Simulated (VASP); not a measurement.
# AgOsC4N4 (P-43m) in VASP: further runs

Runs on AgOsC4N4. Level: PBE. Tasks: single point.

All numbers are computed with VASP 6.6.1; they aren't measurements. Logs are shortened: lines on timing, memory, paths and dates and some standing lists are left out, and cuts for length are marked.

**1. The cell of the first run**

Symmetry: P-43m, No. 215, cubic system. Conventional cell: a = 5.978 Å, b = 5.978 Å, c = 5.978 Å, α = 90.00°, β = 90.00°, γ = 90.00°. Ag (site symmetry -43m) has 4 C at 2.02 Å within 2.7 Å. Within 2.6 Å of Os (site symmetry -43m) lie 4 N at 1.99 Å. C (site symmetry 3m) has 1 N at 1.17 Å within 1.6 Å. N (site symmetry 3m) has 1 C at 1.17 Å within 1.6 Å.

**2. Single point, PBE, collinear spin**

The input, INCAR:

```
PREC     = Accurate       # precision mode
ENCUT    = 700            # plane-wave cutoff, eV
EDIFF    = 1E-6           # SCF threshold, eV
ISMEAR   = 0              # smearing method
SIGMA    = 0.1            # smearing width, eV
LREAL    = F              # projectors in reciprocal space
LASPH    = T              # aspherical terms in the spheres
NELM     = 200            # most SCF steps
ALGO     = Normal         # electronic algorithm
ISIF     = 2              # what is computed and relaxed
LWAVE    = F              # write WAVECAR
LCHARG   = F              # write CHGCAR
ISPIN    = 2              # spin polarisation
MAGMOM   = 0 1 0 0 0 0 0 0 0 0 # initial moments
LORBIT   = 11             # projections on sites
LMAXMIX  = 4              # l up to which the mixer works
GGA      = PE             # functional
NBANDS   = 50             # bands
GGA_COMPAT= F
```

The input, KPOINTS:

```
regular mesh
0
Gamma
  4 4 4
```

The input, POSCAR:

```
AgOsC4N4
1.0
    5.9778846900      0.0000000000      0.0000000000
    0.0000000000      5.9778846900      0.0000000000
    0.0000000000      0.0000000000      5.9778846900
Ag Os C N
1 1 4 4
Direct
    0.0000000000      0.0000000000      0.0000000000
    0.5000000000      0.5000000000      0.5000000000
    0.1952868500      0.1952868500      0.1952868500
    0.1952868500      0.8047131500      0.8047131500
    0.8047131500      0.1952868500      0.8047131500
    0.8047131500      0.8047131500      0.1952868500
    0.3082866500      0.3082866500      0.3082866500
    0.3082866500      0.6917133500      0.6917133500
    0.6917133500      0.3082866500      0.6917133500
    0.6917133500      0.6917133500      0.3082866500
```

Potentials or basis: VASP PAW PBE potentials, release 64 (Ag_sv_GW, Os_sv_GW, C, N).

The run is started by

```sh
$ cat potpaw_PBE.64/Ag_sv_GW/POTCAR potpaw_PBE.64/Os_sv_GW/POTCAR potpaw_PBE.64/C/POTCAR potpaw_PBE.64/N/POTCAR > POTCAR
$ mpirun -np 1 vasp_std > vasp.out
```

OUTCAR:

```text
PREC = Accurate
   ENCUT = 700
   EDIFF = 1E-6
   ISMEAR = 0
   LREAL = F
   LASPH = T
   NELM = 200
   ISIF = 2
   ISPIN = 2
   LORBIT = 11
   GGA = PE

 ion  position               nearest neighbor table
   1  0.000  0.000  0.000-   3 2.02   4 2.02   5 2.02   6 2.02
   2  0.500  0.500  0.500-   7 1.99   8 1.99   9 1.99  10 1.99
   3  0.195  0.195  0.195-   7 1.17   1 2.02
   4  0.195  0.805  0.805-   8 1.17   1 2.02
   5  0.805  0.195  0.805-   9 1.17   1 2.02
   6  0.805  0.805  0.195-  10 1.17   1 2.02
   7  0.308  0.308  0.308-   3 1.17   2 1.99
   8  0.308  0.692  0.692-   4 1.17   2 1.99
   9  0.692  0.308  0.692-   5 1.17   2 1.99
  10  0.692  0.692  0.308-   6 1.17   2 1.99

  LATTYP: Found a simple cubic cell.
 ALAT       =     5.9778846900

  Lattice vectors:

 A1 = (   5.9778846900,   0.0000000000,   0.0000000000)
 A2 = (   0.0000000000,   5.9778846900,   0.0000000000)
 A3 = (   0.0000000000,   0.0000000000,   5.9778846900)

Analysis of symmetry for initial positions (statically):
=====================================================================
 Subroutine PRICEL returns:
 Original cell was already a primitive cell.

 Routine SETGRP: Setting up the symmetry group for a
 simple cubic supercell.

 Subroutine GETGRP returns: Found 24 space group operations
 (whereof 24 operations were pure point group operations)
 out of a pool of 48 trial point group operations.

The static configuration has the point symmetry T_d .

Analysis of symmetry for dynamics (positions and initial velocities):
=====================================================================
 Subroutine PRICEL returns:
 Original cell was already a primitive cell.

 Routine SETGRP: Setting up the symmetry group for a
 simple cubic supercell.

 Subroutine GETGRP returns: Found 24 space group operations
 (whereof 24 operations were pure point group operations)
 out of a pool of 48 trial point group operations.

The dynamic configuration has the point symmetry T_d .

Analysis of structural, dynamic, and magnetic symmetry:
=====================================================================
 Subroutine PRICEL returns:
 Original cell was already a primitive cell.

 Routine SETGRP: Setting up the symmetry group for a
 simple cubic supercell.

 Subroutine GETGRP returns: Found 24 space group operations
 (whereof 24 operations were pure point group operations)
 out of a pool of 48 trial point group operations.

The overall configuration has the point symmetry T_d .
[... 154 lines left out ...]
 Fermi energy:        -0.0126307864

 spin component 1

 k-point     1 :       0.0000    0.0000    0.0000
  band No.  band energies     occupation
      1     -92.1723      1.00000
      2     -87.3593      1.00000
      3     -55.6137      1.00000
      4     -55.6137      1.00000
      5     -55.6137      1.00000
      6     -46.7855      1.00000
[... 489 lines left out ...]
     46       4.9782      0.00000
     47       5.6267      0.00000
 Fermi energy:        -0.0126307864

 spin component 2

 k-point     1 :       0.0000    0.0000    0.0000
  band No.  band energies     occupation
      1     -92.1790      1.00000
      2     -87.0120      1.00000
      3     -55.6206      1.00000
      4     -55.6206      1.00000
      5     -55.6206      1.00000
      6     -46.3387      1.00000
[... 489 lines left out ...]
     46       5.0542      0.00000
     47       5.9830      0.00000
 [bands above 47 left out]

------------------------ aborting loop because EDIFF is reached ----------------------------------------

  FORCE on cell =-STRESS in cart. coord.  units (eV):
  Direction    XX          YY          ZZ          XY          YZ          ZX
  --------------------------------------------------------------------------------------
  -------------------------------------------------------------------------------------
  Total        3.1369179      3.1369179      3.1369179     -0.0000000      0.0000000     -0.0000000
  in kB       23.5272485     23.5272485     23.5272485     -0.0000000      0.0000000     -0.0000000
  external PRESSURE =      23.5272485 kB  Pullay stress =       0.0000000 kB

 VOLUME and BASIS-vectors are now :
 -----------------------------------------------------------------------------
  energy-cutoff  :      700.00
  volume of cell :      213.62
      direct lattice vectors                 reciprocal lattice vectors
     5.977884690  0.000000000  0.000000000     0.167283254  0.000000000  0.000000000
     0.000000000  5.977884690  0.000000000     0.000000000  0.167283254  0.000000000
     0.000000000  0.000000000  5.977884690     0.000000000  0.000000000  0.167283254

 POSITION                                       TOTAL-FORCE (eV/Angst)
 -----------------------------------------------------------------------------------
      0.00000      0.00000      0.00000        -0.000000     -0.000000     -0.000000
      2.98894      2.98894      2.98894        -0.000000     -0.000000     -0.000000
      1.16740      1.16740      1.16740        -0.314100     -0.314100     -0.314100
      1.16740      4.81048      4.81048        -0.314100      0.314100      0.314100
      4.81048      1.16740      4.81048         0.314100     -0.314100      0.314100
      4.81048      4.81048      1.16740         0.314100      0.314100     -0.314100
      1.84290      1.84290      1.84290         1.671981      1.671981      1.671981
      1.84290      4.13498      4.13498         1.671981     -1.671981     -1.671981
      4.13498      1.84290      4.13498        -1.671981      1.671981     -1.671981
      4.13498      4.13498      1.84290        -1.671981     -1.671981      1.671981
 -----------------------------------------------------------------------------------
    total drift:                               -0.000000     -0.000000      0.000000

  FREE ENERGIE OF THE ION-ELECTRON SYSTEM (eV)
  ---------------------------------------------------
  free  energy   TOTEN  =       -74.0216955212 eV

  energy  without entropy=      -73.9743034823  energy(sigma->0) =      -73.99799950

 total charge

# of ion       s       p       d       f       tot
--------------------------------------------------
    1        2.196   6.217   8.268   0.018  16.699
    2        3.149   6.076   5.175   0.221  14.621
    3        0.970   1.580   0.000   0.000   2.550
    4        0.970   1.580   0.000   0.000   2.550
    5        0.970   1.580   0.000   0.000   2.550
    6        0.970   1.580   0.000   0.000   2.550
    7        1.284   2.616   0.000   0.000   3.900
    8        1.284   2.616   0.000   0.000   3.900
    9        1.284   2.616   0.000   0.000   3.900
   10        1.284   2.616   0.000   0.000   3.900
--------------------------------------------------
tot         14.362  29.077  13.443   0.239  57.121

 magnetization (x)

# of ion       s       p       d       f       tot
--------------------------------------------------
    1        0.000  -0.002  -0.007   0.000  -0.009
    2        0.027   0.020   0.582  -0.004   0.625
    3        0.004   0.024   0.000   0.000   0.028
    4        0.004   0.024   0.000   0.000   0.028
    5        0.004   0.024   0.000   0.000   0.028
    6        0.004   0.024   0.000   0.000   0.028
    7        0.004  -0.004   0.000   0.000   0.000
    8        0.004  -0.004   0.000   0.000   0.000
    9        0.004  -0.004   0.000   0.000   0.000
   10        0.004  -0.004   0.000   0.000   0.000
--------------------------------------------------
tot          0.059   0.099   0.575  -0.004   0.729
```

OSZICAR:

```text
N       E                     dE             d eps       ncg     rms          rms(c)
DAV:   1     0.873391145912E+03    0.87339E+03   -0.41490E+04  2192   0.167E+03
DAV:   2     0.186556628165E+01   -0.87153E+03   -0.82958E+03  2360   0.475E+02
DAV:   3    -0.956734447766E+02   -0.97539E+02   -0.95604E+02  3272   0.189E+02
[... 10 lines left out ...]
DAV:  14    -0.740216640993E+02    0.14176E-03   -0.48515E-04  2916   0.142E-01    0.174E-01
DAV:  15    -0.740216946400E+02   -0.30541E-04   -0.35242E-04  2866   0.159E-01    0.391E-02
DAV:  16    -0.740216916187E+02    0.30213E-05   -0.47243E-05  3050   0.806E-02    0.254E-02
DAV:  17    -0.740216938162E+02   -0.21975E-05   -0.12326E-05  2868   0.291E-02    0.895E-03
DAV:  18    -0.740216950512E+02   -0.12351E-05   -0.12647E-06  1578   0.102E-02    0.374E-03
DAV:  19    -0.740216955212E+02   -0.46997E-06   -0.99964E-07  1424   0.106E-02
   1 F= -.74021696E+02 E0= -.73998000E+02  d E =-.473920E-01  mag=     1.0000
```

stdout:

```text
POSCAR found type information on POSCAR AgOsC N
 POSCAR found :  4 types and      10 ions
 scaLAPACK will be used
 LDA part: xc-table for (Slater+PW92), standard interpolation
 POSCAR, INCAR and KPOINTS ok, starting setup
 FFT: planning ... GRIDC
 FFT: planning ... GRID_SOFT
 FFT: planning ... GRID
 WAVECAR not read
 entering main loop
```

Wall time 7.5 min (1 thread of AMD EPYC 9R14 (Zen 4), shared host); peak memory 0.65 GiB.

Results:

```
Free energy                                           : -74.0217 eV
Pressure                                              : 2.4 GPa
Largest force                                         : 2.896 eV/Å
Band gap on the k mesh                                : zero (filled and empty bands overlap)
Net moment                                            : 1.00 μB per cell
Site moments                                          : Ag -0.01; Os +0.62; C +0.03; N +0.00 μB
Valence electrons inside the program's atomic spheres : Ag 16.70; Os 14.62; C 2.55; N 3.90
```

Forces on the atoms (eV/Å):
```
Ag   0.000  0.000  0.000
Os   0.000  0.000  0.000
C   -0.314 -0.314 -0.314
C   -0.314  0.314  0.314
C    0.314 -0.314  0.314
C    0.314  0.314 -0.314
N    1.672  1.672  1.672
N    1.672 -1.672 -1.672
N   -1.672  1.672 -1.672
N   -1.672 -1.672  1.672
```

Levels at points of the mesh, in eV from the Fermi level:
Spin up:
| k point | band 33 | band 34 | band 35 | band 36 | band 37 | band 38 | band 39 | band 40 |
| --- | --- | --- | --- | --- | --- | --- | --- | --- |
| (0.00, 0.00, 0.00) | -1.65 | -1.25 | -1.25 | -0.20 | -0.20 | -0.20 | 4.27 | 4.39 |
| (0.50, 0.00, 0.00) | -1.84 | -1.35 | -0.84 | 0.02 | 0.23 | 0.23 | 3.86 | 3.86 |
| (0.50, 0.50, 0.00) | -1.78 | -1.33 | -0.87 | 0.00 | 0.19 | 0.19 | 3.86 | 3.86 |
| (0.50, 0.50, 0.50) | -1.59 | -1.15 | -1.15 | -0.09 | -0.09 | -0.09 | 4.36 | 4.36 |
Spin down:
```
           k point  band 31  band 32  band 33  band 34  band 35  band 36  band 37  band 38  band 39  band 40
(0.00, 0.00, 0.00)    -1.63    -1.63    -1.63    -1.04    -1.04     0.30     0.30     0.30     4.38     4.55
(0.50, 0.00, 0.00)    -2.19    -1.76    -1.76    -1.13    -0.71     0.53     0.68     0.68     3.94     3.94
(0.50, 0.50, 0.00)    -2.04    -1.71    -1.71    -1.11    -0.73     0.52     0.67     0.67     3.91     3.91
(0.50, 0.50, 0.50)    -1.58    -1.58    -1.58    -0.95    -0.95     0.44     0.44     0.44     4.47     4.47
```

Caveat: spin-orbit coupling is left out, which moves the levels of the heavy elements; forces of over 1 eV/Å act on the atoms, so gaps and moduli don't describe the material at rest.

**3. Single point, PBE, collinear spin**

This run uses another cell than the first one, of 22.36 Å³/atom.

The input, INCAR:

```
SYSTEM = AgOsC4N4
ALGO     = Normal         ! electronic algorithm
EDIFF    = 1E-7           ! SCF threshold, eV
ENCUT    = 520            ! plane-wave cutoff, eV
GGA      = PE             ! functional
ISIF     = 2              ! what is computed and relaxed
ISMEAR   = 0              ! smearing method
ISPIN    = 2              ! spin polarisation
LASPH    = .TRUE.         ! aspherical terms in the spheres
LCHARG   = .TRUE.         ! write CHGCAR
LELF     = .TRUE.         ! ELF
LMAXMIX  = 4              ! l up to which the mixer works
LORBIT   = 11             ! projections on sites
LREAL    = .FALSE.        ! projectors in reciprocal space
LVHAR    = .TRUE.       
LWAVE    = .FALSE.        ! write WAVECAR
MAGMOM   = 0 0.37 0 0 0 0 0 0 0 0 ! initial moments
NBANDS   = 42             ! bands
NELM     = 150            ! most SCF steps
PREC     = Accurate       ! precision mode
SIGMA    = 0.1            ! smearing width, eV
```

The input, KPOINTS:

```
k-points
0
G
  6 6 6
  0 0 0
```

The input, POSCAR:

```
AgOsC4N4
1.0
    6.0699419016      0.0000000000      0.0000000000
    0.0000000000      6.0699419016      0.0000000000
    0.0000000000      0.0000000000      6.0699419016
Ag Os C N
1 1 4 4
Direct
    0.0000000000      0.0000000000      0.0000000000
    0.5000000000      0.5000000000      0.5000000000
    0.2044248205      0.2044248205      0.2044248205
    0.2044248205      0.7955751795      0.7955751795
    0.7955751795      0.2044248205      0.7955751795
    0.7955751795      0.7955751795      0.2044248205
    0.3173121907      0.3173121907      0.3173121907
    0.3173121907      0.6826878093      0.6826878093
    0.6826878093      0.3173121907      0.6826878093
    0.6826878093      0.6826878093      0.3173121907
```

Potentials or basis: VASP PAW PBE potentials, release 64 (Ag, Os, C, N).

The run is started by

```sh
$ cat potpaw_PBE.64/Ag/POTCAR potpaw_PBE.64/Os/POTCAR potpaw_PBE.64/C/POTCAR potpaw_PBE.64/N/POTCAR > POTCAR
$ mpirun -np 1 vasp_std > vasp.out
```

Wall time 9.1 min (1 thread of Intel Xeon (Emerald Rapids), shared host); peak memory 0.6 GiB.

The run converged. Its results:

```yaml
Free_energy: -75.3195 eV
Pressure: 0.6 GPa
Largest_force: 0.249 eV/Å
Band_gap_on_the_k_mesh: zero (filled and empty bands overlap)
Net_moment: 1.00 μB per cell
Site_moments: Ag -0.00; Os +0.61; C +0.04; N -0.00 μB
Valence_electrons_inside_the_program's_atomic_spheres: Ag 9.95; Os 7.45; C 2.49; N 3.92
```

Forces on the atoms (eV/Å):
```
Ag   0.000  0.000  0.000
Os   0.000  0.000  0.000
C   -0.143 -0.143 -0.143
C   -0.143  0.143  0.143
C    0.143 -0.143  0.143
C    0.143  0.143 -0.143
N    0.047  0.047  0.047
N    0.047 -0.047 -0.047
N   -0.047  0.047 -0.047
N   -0.047 -0.047  0.047
```

Levels at points of the mesh, in eV from the Fermi level:
Spin up:
```
           k point  band 26  band 27  band 28  band 29  band 30  band 31
(0.00, 0.00, 0.00)    -1.39    -1.39    -0.21    -0.21    -0.21     4.13
(0.50, 0.00, 0.00)    -1.47    -1.08     0.03     0.19     0.19     3.53
(0.50, 0.50, 0.00)    -1.42    -1.12     0.00     0.19     0.19     3.45
(0.50, 0.50, 0.50)    -1.26    -1.26    -0.10    -0.10    -0.10     4.08
```
Spin down:
| k point | band 24 | band 25 | band 26 | band 27 | band 28 | band 29 | band 30 | band 31 |
| --- | --- | --- | --- | --- | --- | --- | --- | --- |
| (0.00, 0.00, 0.00) | -1.78 | -1.78 | -1.20 | -1.20 | 0.21 | 0.21 | 0.21 | 4.22 |
| (0.50, 0.00, 0.00) | -1.91 | -1.91 | -1.27 | -0.94 | 0.46 | 0.58 | 0.58 | 3.62 |
| (0.50, 0.50, 0.00) | -1.90 | -1.90 | -1.22 | -0.98 | 0.42 | 0.60 | 0.60 | 3.51 |
| (0.50, 0.50, 0.50) | -1.76 | -1.76 | -1.07 | -1.07 | 0.33 | 0.33 | 0.33 | 4.17 |

Caveat: spin-orbit coupling is left out, which moves the levels of the heavy elements.
